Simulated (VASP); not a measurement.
Write the native input for VASP 6.6.1 that does the following.

* Task: single point
* Functional: PBE
* Potentials or basis: VASP PAW PBE potentials, release 64 (Zn, Si, N)
* Cutoff: 520 eV
* k mesh: 12 × 12 × 12
* Occupations: gaussian, width 0.1 eV
* Spin: no spin polarisation
* Dipole correction: no
* Further INCAR settings: ALGO = Normal; EDIFF = 1e-06; NBANDS = 30

The structure of Zn2Si3N lies in POSCAR:

```
Zn2Si3N
1.0
    2.8079424946      1.6211663551      3.0631753535
   -2.8079424946      1.6211663551      3.0631753535
    0.0000000000     -3.2423327102      3.0631753535
Zn Si N
2 3 1
Direct
    0.6268687610      0.6268687610      0.6268687610
    0.3731312390      0.3731312390      0.3731312390
    0.0000000000      0.5000000000      0.0000000000
    0.5000000000      0.0000000000      0.0000000000
    0.0000000000      0.0000000000      0.5000000000
    0.0000000000      0.0000000000      0.0000000000
```

The cell was generated, and may not be a known phase.

The input as run:

INCAR

```
SYSTEM = Zn2Si3N
ALGO = Normal
EDIFF = 1E-6
ENCUT = 520
GGA = PE
ISIF = 2
ISMEAR = 0
LASPH = .TRUE.
LCHARG = .FALSE.
LREAL = .FALSE.
LWAVE = .FALSE.
NBANDS = 30
NELM = 80
PREC = Accurate
SIGMA = 0.1
```

KPOINTS

```
k-points
0
G
  12 12 12
  0 0 0
```

Potentials or basis: VASP PAW PBE potentials, release 64 (Zn, Si, N).

Run with:

```bash
$ cat potpaw_PBE.64/Zn/POTCAR potpaw_PBE.64/Si/POTCAR potpaw_PBE.64/N/POTCAR > POTCAR
$ mpirun -np 1 vasp_std > vasp.out
```

It gave:

The pressure is 0.2 GPa, the largest force is 0.014 eV/Å and the band gap on the k mesh is zero (an odd number of electrons rules out a gap without spin polarisation).

Caveat: an odd number of electrons without spin polarisation forces a metal; a magnetic or distorted state may lie lower.

Wall time 2.8 min on 1 thread of Intel(R) Xeon(R) 6975P-C (Granite Rapids), on a shared host, peak memory 0.51 GiB.
